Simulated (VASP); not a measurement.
A run of VASP 6.6.1 is set up as follows.

The input INCAR:

```
ALGO = Normal
EDIFF = 1E-6
ENCUT = 520
GGA = PS
ISIF = 2
ISMEAR = 0
LASPH = True
LCHARG = False
LREAL = False
LWAVE = False
NBANDS = 36
NELM = 80
PREC = Accurate
SIGMA = 0.02
```

KPOINTS

```
k-points
0
Gamma
  12 12 4
```

The input POSCAR:

```
HgTe
1.0
    4.3775253588      0.0000000000      0.0000000000
   -2.1887626794      3.7910481664      0.0000000000
    0.0000000000      0.0000000000     10.4363395550
Hg Te
3 3
Direct
    0.3533377184      0.3533377184      0.0000000000
    0.0000000000      0.6466622816      0.6666666667
    0.6466622816      0.0000000000      0.3333333333
    0.4483577584      0.4483577584      0.5000000000
    0.0000000000      0.5516422416      0.1666666667
    0.5516422416      0.0000000000      0.8333333333
```

Potentials or basis: VASP PAW PBE potentials, release 64 (Hg, Te).

Launch:

```bash
$ cat potpaw_PBE.64/Hg/POTCAR potpaw_PBE.64/Te/POTCAR > POTCAR
$ mpirun -np 1 vasp_std > vasp.out
```

Predict the pressure.

1.1 GPa.

Estimate the largest force.

0.030 eV/Å.

Stress tensor (GPa, compression positive):
```
1.59 0.00 0.00
0.00 1.59 0.00
0.00 0.00 0.23
```

Caveat: the cell differs from its parent crystal (biaxial strain in the a-b plane: -3.0 %, then relaxed in part); the PAW data sets were made with another functional, which shifts forces and pressure a little.

Time and hardware: the PBEsol single point behind this (6 atoms in its input) took 4.4 min of wall time on one MPI rank of AMD EPYC 9R45 (Zen 5). The host was shared with other jobs.
